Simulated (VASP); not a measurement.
# H20CO12 in VASP: further runs, part 2 of 2

VASP 6.6.1. The steps go on from the part before.

### 3 Single point, r2SCAN+D3(BJ)

File POSCAR:

```
H20CO12
1.0
    7.1530900000      0.0000000000      0.0000000000
    0.0000000000      7.1530900000      0.0000000000
    0.0000000000      0.0000000000      7.1530900000
O H C
12 20 1
Direct
    0.6415549084      0.8313889522      0.7431333871
    0.6370813173      0.4206993062      0.3547417969
    0.3229932798      0.6674597971      0.3616898431
    0.3737126193      0.6323700666      0.9359871049
    0.2551764342      0.9724748326      0.5638402425
    0.4544609393      0.3148429560      0.6886534351
    0.7947194849      0.9756902262      0.2115169808
    0.0360263886      0.2668357311      0.2205340629
    0.4801561283      0.1949367336      1.0768073658
    0.8565948422      0.0957488302      0.5614776272
    0.9442912084      0.6567511383      0.9833232911
    0.9937243904      0.5648607804      0.6734152653
    0.7023538079      0.9558945854      0.7156627416
    0.5651543599      0.8110341125      0.6319227075
    0.5684256734      0.5338951418      0.3482131498
    0.5784912534      0.3421877818      0.2596220654
    0.2816545018      0.7934333274      0.3968354935
    0.2492908659      0.5879976346      0.4350707177
    0.4436264607      0.7334173064      0.8916985527
    0.3540427983      0.6530464457      1.0708379176
    0.3146192764      1.0890817814      0.5835520034
    0.1246034930      1.0099830982      0.5469803959
    0.4245158386      0.4211187053      0.7655293027
    0.5531455637      0.3589218086      0.6009850288
    0.9006736949      1.0562148666      0.1966422903
    0.8340311670      0.8448936054      0.1939161957
   -0.0257790689      0.3787454093      0.1746098539
    0.1652991924      0.2658990730      0.1617342994
    0.4834414218      0.2248538743      0.9409779550
    0.5838316028      0.1096728826      1.1044597510
    0.8490596372      0.2273562894      0.5504334490
    0.8145011457      0.0466511675      0.4421445837
    0.9806950563      0.6034035641      0.8293758362
```

File INCAR.step1:

```
SYSTEM = H20CO12
PREC     = Accurate       ! precision mode
ENCUT    = 580            ! plane-wave cutoff, eV
ISMEAR   = -1             ! smearing method
SIGMA    = 0.05           ! smearing width, eV
LREAL    = Auto         
LASPH    = .TRUE.         ! aspherical terms in the spheres
NELM     = 120            ! most SCF steps
NBANDS   = 70             ! bands
GGA      = PE             ! functional
ALGO     = Normal         ! electronic algorithm
EDIFF    = 1E-5           ! SCF threshold, eV
LWAVE    = .TRUE.         ! write WAVECAR
LCHARG   = .FALSE.        ! write CHGCAR
GGA_COMPAT= .FALSE.
```

File INCAR.step2:

```
SYSTEM = H20CO12
PREC     = Accurate       ! precision mode
ENCUT    = 580            ! plane-wave cutoff, eV
EDIFF    = 1E-6           ! SCF threshold, eV
ISMEAR   = -1             ! smearing method
SIGMA    = 0.05           ! smearing width, eV
LREAL    = Auto         
LASPH    = .TRUE.         ! aspherical terms in the spheres
NELM     = 120            ! most SCF steps
ALGO     = Normal         ! electronic algorithm
ISIF     = 2              ! what is computed and relaxed
LWAVE    = .FALSE.        ! write WAVECAR
LCHARG   = .FALSE.        ! write CHGCAR
METAGGA  = R2SCAN         ! meta-GGA
LMIXTAU  = .TRUE.       
IVDW     = 12             ! dispersion correction
VDW_S6   = 1.0          
VDW_S8   = 0.78981345   
VDW_A1   = 0.49484001   
VDW_A2   = 5.73083694   
NBANDS   = 70             ! bands
ISTART   = 1            
GGA_COMPAT= .FALSE.
```

File KPOINTS:

```
Automatic mesh
0
G
  1 1 1
  0 0 0
```

Potentials or basis: VASP PAW PBE potentials, release 64 (O, H, C).

Started as:

```bash
$ cat potpaw_PBE.64/O/POTCAR potpaw_PBE.64/H/POTCAR potpaw_PBE.64/C/POTCAR > POTCAR
$ cp INCAR.step1 INCAR
$ mpirun -np 1 vasp_gam > vasp.out
$ cp INCAR.step2 INCAR
$ mpirun -np 1 vasp_gam > vasp.out
```

OUTCAR:

```text
SYSTEM = H20CO12
   PREC = Accurate
   ENCUT = 580
   EDIFF = 1E-6
   ISMEAR = -1
   LREAL = Auto
   LASPH = .TRUE.
   NELM = 120
   ISIF = 2
   METAGGA = R2SCAN
   IVDW = 12
   ISTART = 1
 IVDW          = 12

 ion  position               nearest neighbor table
   1  0.642  0.831  0.743-  14 0.98  13 1.01
   2  0.637  0.421  0.355-  15 0.95  16 0.98
   3  0.323  0.667  0.362-  18 0.94  17 0.98
   4  0.374  0.632  0.936-  19 0.93  20 0.99
   5  0.255  0.972  0.564-  21 0.95  22 0.98
   6  0.454  0.315  0.689-  23 0.96  24 1.00
   7  0.795  0.976  0.212-  25 0.96  26 0.99
   8  0.036  0.267  0.221-  27 0.97  28 1.02
   9  0.480  0.195  0.077-  30 0.98  29 1.00
  10  0.857  0.096  0.561-  31 0.95  32 0.97
  11  0.944  0.657  0.983-  33 1.19
  12  0.994  0.565  0.673-  33 1.15
  13  0.702  0.956  0.716-   1 1.01
  14  0.565  0.811  0.632-   1 0.98
  15  0.568  0.534  0.348-   2 0.95
  16  0.578  0.342  0.260-   2 0.98
[... 14 lines left out ...]
  31  0.849  0.227  0.550-  10 0.95
  32  0.815  0.047  0.442-  10 0.97
  33  0.981  0.603  0.829-  12 1.15  11 1.19
[... 225 lines left out ...]
 fundamental gap:      5.2536434160
 Fermi energy:        -2.9203734574

 k-point     1 :       0.0000    0.0000    0.0000
  band No.  band energies     occupation
      1     -27.6978      2.00000
      2     -26.3334      2.00000
      3     -24.2842      2.00000
      4     -23.9267      2.00000
      5     -23.7399      2.00000
      6     -23.6401      2.00000
[... 52 lines left out ...]
     59       6.1265      0.00000
     60       6.3019      0.00000
 [bands above 60 left out]

------------------------ aborting loop because EDIFF is reached ----------------------------------------

 Edisp (eV)   -0.56038

 E8    (eV) :    -0.0836

  FORCE on cell =-STRESS in cart. coord.  units (eV):
  Direction    XX          YY          ZZ          XY          YZ          ZX
  --------------------------------------------------------------------------------------
  -------------------------------------------------------------------------------------
  Total      -3.44639     0.77269    -4.14787     2.19612    -0.75597     0.06590
  in kB     -15.08670     3.38249   -18.15745     9.61359    -3.30928     0.28847
  external pressure =       -9.95 kB  Pullay stress =        0.00 kB

 VOLUME and BASIS-vectors are now :
 -----------------------------------------------------------------------------
  energy-cutoff  :      580.00
  volume of cell :      366.00
      direct lattice vectors                 reciprocal lattice vectors
     7.153090000  0.000000000  0.000000000     0.139799723  0.000000000  0.000000000
     0.000000000  7.153090000  0.000000000     0.000000000  0.139799723  0.000000000
     0.000000000  0.000000000  7.153090000     0.000000000  0.000000000  0.139799723

 POSITION                                       TOTAL-FORCE (eV/Angst)
 -----------------------------------------------------------------------------------
      4.58910      5.94700      5.31570         0.180680      1.101595     -0.635825
      4.55710      3.00930      2.53750         0.913945     -0.892937      0.260913
      2.31040      4.77440      2.58720         0.830024      0.985466     -1.284939
      2.67320      4.52340      6.69520        -1.448240     -1.680560      1.424700
      1.82530      6.95620      4.03320        -1.204044     -0.733177     -0.454652
      3.25080      2.25210      4.92600         0.747744     -0.194595     -0.501739
[... 25 lines left out ...]
      5.82620      0.33370      3.16270        -0.158589     -0.122158     -0.411030
      7.01500      4.31620      5.93260        -1.479043      1.924146      2.901996
 -----------------------------------------------------------------------------------
    total drift:                               -0.000817     -0.000590     -0.003531

  FREE ENERGIE OF THE ION-ELECTRON SYSTEM (eV)
  ---------------------------------------------------
  free  energy   TOTEN  =      -183.7191040117 eV

  energy  without entropy=     -183.7191040117  energy(sigma->0) =     -183.71910401
```

OUTCAR.step1:

```text
SYSTEM = H20CO12
   PREC = Accurate
   ENCUT = 580
   ISMEAR = -1
   LREAL = Auto
   LASPH = .TRUE.
   NELM = 120
[... 355 lines left out ...]
      3.25080      2.25210      4.92600         0.538367     -0.643469     -0.465113
[... 25 lines left out ...]
      5.82620      0.33370      3.16270        -0.283499     -0.291398     -0.779405
      7.01500      4.31620      5.93260        -1.338392      1.836716      3.024833
 -----------------------------------------------------------------------------------
    total drift:                                0.000946     -0.000419     -0.003593

  FREE ENERGIE OF THE ION-ELECTRON SYSTEM (eV)
  ---------------------------------------------------
  free  energy   TOTEN  =      -168.8493956545 eV

  energy  without entropy=     -168.8493956545  energy(sigma->0) =     -168.84939565
```

Wall time 4.6 min (1 thread of Intel Xeon 8481C, shared host); peak memory 0.47 GiB.

What came out:

```yaml
Free_energy: -183.7191 eV
Pressure: -1.0 GPa
Largest_force: 3.783 eV/Å
Band_gap_on_the_k_mesh: 5.25 eV
Dispersion_energy_per_atom: -0.017 eV
```

Forces in eV/Å, atoms in the order of the input:
```
O    0.181  1.102 -0.636
O    0.914 -0.893  0.261
O    0.830  0.985 -1.285
O   -1.448 -1.681  1.425
O   -1.204 -0.733 -0.455
O    0.748 -0.195 -0.502
O   -0.888 -1.538  0.192
O    1.823  0.106 -1.008
O    0.102  0.127 -0.480
O    0.238 -0.896  0.879
O    0.931 -1.210 -1.714
O    0.634 -0.750 -1.132
H   -0.408 -1.232  0.151
H    0.134  0.073  0.318
H   -0.746  1.038  0.010
H   -0.126 -0.037 -0.216
H    0.389  0.068  0.290
H   -0.901 -1.166  0.902
H    1.305  1.641 -0.701
H    0.094 -0.198 -0.690
H    0.916  1.173  0.338
H    0.001 -0.110  0.236
H   -0.255  0.712  0.373
H   -0.777 -0.363  0.192
H    1.003  0.693 -0.363
H   -0.213  1.005 -0.138
H    0.110 -0.141  0.150
H   -1.678 -0.012  0.820
H    0.235 -0.382  0.858
H   -0.305 -0.081 -0.329
H   -0.001  1.093 -0.237
H   -0.159 -0.122 -0.411
C   -1.479  1.924  2.902
```

Levels at points of the mesh, in eV from the valence-band top:
```csv
k point,band 46,band 47,band 48,band 49,band 50,band 51
"(0.00, 0.00, 0.00)",-0.21,-0.09,0.00,5.25,6.69,7.05
```

Caveat: the k points lie up to 0.88 Å⁻¹ apart; the PAW data sets were made with another functional, which shifts forces and pressure a little.
